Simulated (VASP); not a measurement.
A run of VASP 6.6.1:

Contents of INCAR:

```
PREC = Accurate
ENCUT = 520
EDIFF = 1E-7
ISMEAR = 0
SIGMA = 0.1
LREAL = Auto
LASPH = T
NELM = 60
ALGO = Normal
ISIF = 2
LWAVE = F
LCHARG = T
GGA = PS
LELF = T
LVHAR = T
NBANDS = 82
```

File KPOINTS:

```
Automatic mesh
0
Gamma
  4 4 4
  0.5 0.5 0.5
```

Contents of POSCAR:

```
Al8HRu8
1.0
    0.0000000000      5.9526289091      0.0000000000
    0.0000000000      0.0000000000      5.9526289091
    5.9526289091      0.0000000000      0.0000000000
Al Ru H
8 8 1
Direct
    0.5024860521     -0.0028730163      0.5000002596
    0.5040705621      0.5032245493      0.4999997556
   -0.0022675695     -0.0032859431      0.5000000916
   -0.0033274374      0.5031272814      0.4999995877
    0.5073986714     -0.0051696486     -0.0000003360
    0.5010371124      0.4999478458      0.0000000000
   -0.0129095902     -0.0100953715     -0.0000001680
   -0.0010773391      0.5003243181      0.0000001680
    0.2505089806      0.2536040837      0.2623706305
    0.2500249928      0.7505986125      0.2489839401
    0.7503931571      0.2491460534      0.2493652843
    0.7492093104      0.7474154811      0.2512908200
    0.2505088126      0.2536045877      0.7376292168
    0.2500249928      0.7505982765      0.7510157391
    0.7503933251      0.2491462214      0.7506345630
    0.7492093104      0.7474153131      0.7487088592
    0.2348876473      0.1661324795     -0.0000003360
```

Potentials or basis: VASP PAW PBE potentials, release 64 (Al, Ru_pv, H).

The run is started by

```bash
$ cat potpaw_PBE.64/Al/POTCAR potpaw_PBE.64/Ru_pv/POTCAR potpaw_PBE.64/H/POTCAR > POTCAR
$ mpirun -np 1 vasp_std > vasp.out
```

Hardware: 1 thread of Intel Xeon 8259CL, on a shared host.

Q: Estimate the wall time of this run.

A: Wall time 23 min on 1 thread of Intel Xeon 8259CL, with other jobs on the host, peak memory 0.4 GiB. Counts: scf iterations 19, k points 16.
